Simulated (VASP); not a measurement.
**TiS2: single point with PBE+D3(BJ)**

TiS2, a slab with vacuum:

```
S Ti
1.0
     3.29129    0.00000    0.00000
    -1.64565    2.85034    0.00000
     0.00000    0.00000   25.66000
S Ti
2 1
Direct
  0.33333 0.66667 0.30177
  0.66667 0.33333 0.41562
  0.00000 0.00000 0.35881
```

```
Program                : VASP 6.6.1
Task                   : single point
Functional             : PBE
Dispersion             : D3(BJ)
Potentials or basis    : VASP PAW PBE potentials, release 64 (S, Ti_sv)
Cutoff                 : 400 eV
k mesh                 : 12 × 12 × 1
Occupations            : gaussian, width 0.04 eV
Spin                   : no spin polarisation
Dipole correction      : yes
Further INCAR settings : ALGO = Normal; EDIFF = 1e-06; NBANDS = 19; NELMDL = -8
```

- Largest force: 0.067 eV/Å
- Band gap on the k mesh: zero (bands 12 and 13 overlap by 0.38 eV)
- Dispersion energy per atom: -0.290 eV

Forces in eV/Å, atoms in the order of the input:
```
S    0.000  0.000 -0.018
S    0.000  0.000  0.067
Ti   0.000  0.000 -0.048
```

Levels at points of the mesh, in eV from the Fermi level:
| k point | band 9 | band 10 | band 11 | band 12 | band 13 | band 14 | band 15 | band 16 |
| --- | --- | --- | --- | --- | --- | --- | --- | --- |
| (0.00, 0.00, 0.00) | -2.48 | -1.64 | 0.37 | 0.37 | 0.67 | 0.67 | 1.05 | 3.89 |
| (0.50, 0.00, 0.00) | -3.01 | -2.60 | -1.99 | -1.10 | -0.01 | 1.89 | 2.36 | 3.89 |

It took 2.5 min on 1 thread of AMD EPYC 7R43 64-Core Processor (Zen 3), on a shared host, peak memory 0.27 GiB.
